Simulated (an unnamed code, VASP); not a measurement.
WSe2: VASP beside the unnamed code

```
W Se
1.0
     3.31442    0.00000    0.00000
    -1.65721    2.87038    0.00000
     0.00000    0.00000   29.80009
W Se
3 6
Cartesian
  1.6572 1.0323 -0.0656
  0.0000 1.9891 22.8787
  0.0000 1.9891 6.7902
  0.0000 1.9136 1.6621
  1.6572 0.9568 24.6065
  1.6572 0.9568 8.5168
  0.0000 1.9136 28.1380
  1.6572 0.9568 21.2833
  1.6572 0.9568 5.1936
```

Change from the starting cell: all W atoms moved -0.100 Å, as atom 1 towards its neighbour atom 4 (Se) at 2.535 Å.

Alike in both runs: task single point; functional r2SCAN; k mesh 12 × 12 × 1; occupations gaussian, width 0.05 eV; no spin polarisation.

|  | VASP | unnamed code |
| --- | --- | --- |
| version | VASP 6.6.1 | unnamed code |
| potentials or method | VASP PAW PBE potentials, release 64 (W_sv, Se) | scalar-relativistic, plane waves, PAW |
| plane-wave cutoff (eV) | 520 | 500 |
| valence electrons in the cell | 78 | 138 |

```tsv
	VASP	unnamed code	unnamed code less VASP
gap on the k mesh at the Fermi level (eV)	1.38	1.38	+0.007
least direct gap on the mesh (eV)	1.48	1.48	+0.004
rms of the force components (eV/Å)	0.999	0.994	-0.0045
```

VASP's potentials were made for PBE, not for r2SCAN. Atom by atom the forces differ by 0.021 eV/Å (rms over components). The functional is the same, so the differences come from potentials, cutoffs and numerics. VASP's potentials hold 78 valence electrons a cell and the unnamed code's 138, so a difference there can come from the potentials and not from the codes.

Spin-orbit coupling is off throughout.

Run times:

|  | VASP | unnamed code |
| --- | --- | --- |
| wall time | not given | 104 s |
| run on | 1 core | 2 threads |
| processor | virtual AMD Turin | Arm Neoverse V2 |
| launch command | `mpirun -np 1 vasp_std > vasp.out` | `dft run input.yaml --threads 2 --pin off --max-ram 5120MiB --backend cpu --events-out ev --progress --plain --runs-dir out` |

Each run was timed once on a host shared with other jobs, which can slow it. A time includes anything else that the run computed. The unnamed code was a development build. These times show the scale of the cost.
